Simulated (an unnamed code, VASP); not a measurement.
**Be in VASP and in the unnamed code**

File INCAR:

```
SYSTEM = Be
PREC = Accurate
ENCUT = 600
EDIFF = 1E-7
ISMEAR = 0
SIGMA = 0.1
LREAL = .False.
LASPH = .True.
NELM = 80
ALGO = Normal
ISIF = 3
LWAVE = .False.
LCHARG = .False.
GGA = PE
IBRION = 2
NSW = 90
EDIFFG = -0.04
```

KPOINTS

```
Automatic mesh
0
Gamma
  4 4 4
  0 0 0
```

The input POSCAR:

```
Be
1.0
    5.2524850700      0.0000000000      0.0000000000
    0.0000000000      5.2524850700      0.0000000000
    0.0000000000      0.0000000000      5.2632498900
Be
12
Direct
    0.6278065100      0.6278065100      0.6250000000
    0.3721934900      0.3721934900      0.1250000000
    0.3721934900      0.6278065100      0.3750000000
    0.6278065100      0.3721934900      0.8750000000
    0.1594893800      0.5816881900      0.9103506100
    0.8405106200      0.4183118100      0.4103506100
    0.4183118100      0.1594893800      0.6603506100
    0.5816881900      0.8405106200      0.1603506100
    0.8405106200      0.5816881900      0.0896493900
    0.1594893800      0.4183118100      0.5896493900
    0.5816881900      0.1594893800      0.3396493900
    0.4183118100      0.8405106200      0.8396493900
```

Input for the unnamed code:

```yaml
crystal:
  lattice:
    - [5.25248507, 0.0, 0.0]
    - [0.0, 5.25248507, 0.0]
    - [0.0, 0.0, 5.26324989]
  atoms:
    - { symbol: Be, position: [0.62780651, 0.62780651, 0.625] }
    - { symbol: Be, position: [0.37219349, 0.37219349, 0.125] }
    - { symbol: Be, position: [0.37219349, 0.62780651, 0.375] }
    - { symbol: Be, position: [0.62780651, 0.37219349, 0.875] }
    - { symbol: Be, position: [0.15948938, 0.58168819, 0.91035061] }
    - { symbol: Be, position: [0.84051062, 0.41831181, 0.41035061] }
    - { symbol: Be, position: [0.41831181, 0.15948938, 0.66035061] }
    - { symbol: Be, position: [0.58168819, 0.84051062, 0.16035061] }
    - { symbol: Be, position: [0.84051062, 0.58168819, 0.08964939] }
    - { symbol: Be, position: [0.15948938, 0.41831181, 0.58964939] }
    - { symbol: Be, position: [0.58168819, 0.15948938, 0.33964939] }
    - { symbol: Be, position: [0.41831181, 0.84051062, 0.83964939] }
basis:
  ecutwfc: 420
kpoints:
  mp_grid: { grid: [4, 4, 4] }
hamiltonian:
  xc: pbe
scf:
  occupations: { method: gaussian, width: 0.1 }
  lower_state_search: "off"
output:
  forces: true
  stress: true
  eigenvalues: true
relax:
  adjacent_minimum: "off"
  f_tol: 0.04
  max_steps: 70
  cell: { stress_tol: 0.4 }
```

Alike in both runs: task relaxation of cell and atoms; functional PBE; k mesh 4 × 4 × 4; occupations gaussian, width 0.1 eV; no spin polarisation.

|  | VASP | unnamed code |
| --- | --- | --- |
| version | VASP 6.6.1 | unnamed code |
| potentials or method | VASP PAW PBE potentials, release 64 (Be), cutoff 600 eV | scalar-relativistic, plane waves, PAW |
| valence electrons in the cell | 24 | 24 |

```tsv
	VASP	unnamed code	unnamed code less VASP
gap on the k mesh at the Fermi level, each at its own relaxed structure (eV)	none	none	-
relaxed volume (Å³/atom)	9.94	9.92	-0.024
relaxed cell length with the largest relative difference (Å)	4.226	4.222	-0.0039
```

A gap of «none» marks a metal or a gap that the smearing closes.

Noted on VASP's run: the volume moved by over 15 %.

Cost of the runs:

|  | VASP | unnamed code |
| --- | --- | --- |
| wall time | not given | 129 s |
| run on | 1 core | 1 thread |
| processor | AMD EPYC 9R45 (Zen 5) | Intel Xeon Platinum 8375C (Ice Lake) |
| launch command | `mpirun -np 1 vasp_std > vasp.out` | `dft run input.yaml --threads 1 --pin off --max-ram 2560MiB --backend cpu --events-out ev --progress --plain --runs-dir out` |

Each run was timed once on a host shared with other jobs, which can slow it. The unnamed code's time covers its whole relaxation, of 21 steps. The unnamed code was a development build. These times show the scale of the cost.
